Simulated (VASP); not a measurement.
Input of a VASP 6.6.1 run:

Contents of INCAR:

```
SYSTEM = Cs
ALGO     = Normal         ! electronic algorithm
EDIFF    = 1E-6           ! SCF threshold, eV
ENCUT    = 520            ! plane-wave cutoff, eV
GGA      = PE             ! functional
ISIF     = 2              ! what is computed and relaxed
ISMEAR   = -1             ! smearing method
LASPH    = .TRUE.         ! aspherical terms in the spheres
LCHARG   = .FALSE.        ! write CHGCAR
LREAL    = .FALSE.        ! projectors in reciprocal space
LWAVE    = .FALSE.        ! write WAVECAR
NBANDS   = 16             ! bands
NELM     = 60             ! most SCF steps
PREC     = Accurate       ! precision mode
SIGMA    = 0.1            ! smearing width, eV
```

The input KPOINTS:

```
k-points
0
G
  8 8 4
  0 0 0
```

The input POSCAR:

```
Cs
1.0
    5.6918959072      0.0000000000      0.0000000000
   -2.8459479536      4.9293264513      0.0000000000
    0.0000000000      0.0000000000      9.3277921072
Cs
2
Direct
    0.3333333333      0.6666666667      0.2500000000
    0.6666666667      0.3333333333      0.7500000000
```

Potentials or basis: VASP PAW PBE potentials, release 64 (Cs_sv).

The run is started by

```sh
$ cat potpaw_PBE.64/Cs_sv/POTCAR > POTCAR
$ mpirun -np 1 vasp_std > vasp.out
```

**Question.** What does it give for the pressure?

**Answer.** -0.2 GPa.

**Question.** Predict the band gap on the k mesh.

**Answer.** Zero (bands 9 and 10 overlap by 1.59 eV).

Caveat: spin-orbit coupling is left out, which moves the levels of the heavy elements.

Run time: the PBE single point behind this (2 atoms in its input) took 43 s of wall time on one MPI rank of AMD EPYC 9R45 (Zen 5). The host was shared, so the time is rough.
